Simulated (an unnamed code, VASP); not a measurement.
## SiO2: VASP beside the unnamed code

```
CELL_PARAMETERS angstrom
2.68621 0.00000 0.00000
1.34240 2.32780 0.00000
1.29772 0.66965 4.58131
ATOMIC_POSITIONS crystal
Si 0.00000 0.00000 0.00000
O 0.26558 0.27575 0.19971
O 0.73442 0.72425 0.80029
```

Change from the starting cell: the structure that the rattled cell fell into.

Alike in both runs: task relaxation of cell and atoms; functional PBE; dispersion D3(BJ); k mesh 10 × 10 × 6; occupations gaussian, width 0.02 eV; no spin polarisation.

|  | VASP | unnamed code |
| --- | --- | --- |
| version | VASP 6.6.1 | unnamed code |
| potentials or method | VASP PAW PBE potentials, release 64 (Si, O) | scalar-relativistic, plane waves, PAW |
| plane-wave cutoff (eV) | 600 | 420 |
| valence electrons in the cell | 16 | 16 |

The unnamed code gave:

```
gap on the k mesh at the Fermi level, each at its own relaxed structure (eV)  : 6.16
relaxed volume (Å³/atom)                                                      : 9.54
relaxed length of the cell vector where the two differ most in proportion (Å) : 4.826
```

Q: Which values does VASP return?

A: gap on the k mesh at the Fermi level, each at its own relaxed structure (eV): 6.08; relaxed volume (Å³/atom): 9.43; relaxed length of the cell vector where the two differ most in proportion (Å): 4.759.

Time and hardware:

- unnamed code: 72 s of wall time on 1 thread of an AMD EPYC 7R43 (Zen 3), started by `dft run input.yaml --threads 1 --pin off --max-ram 2560MiB --backend cpu --events-out ev --progress --plain --runs-dir out`.

Each run was timed once on a host shared with other jobs, which can slow it. The unnamed code's time covers its whole relaxation, of 8 steps. The unnamed code was a development build.
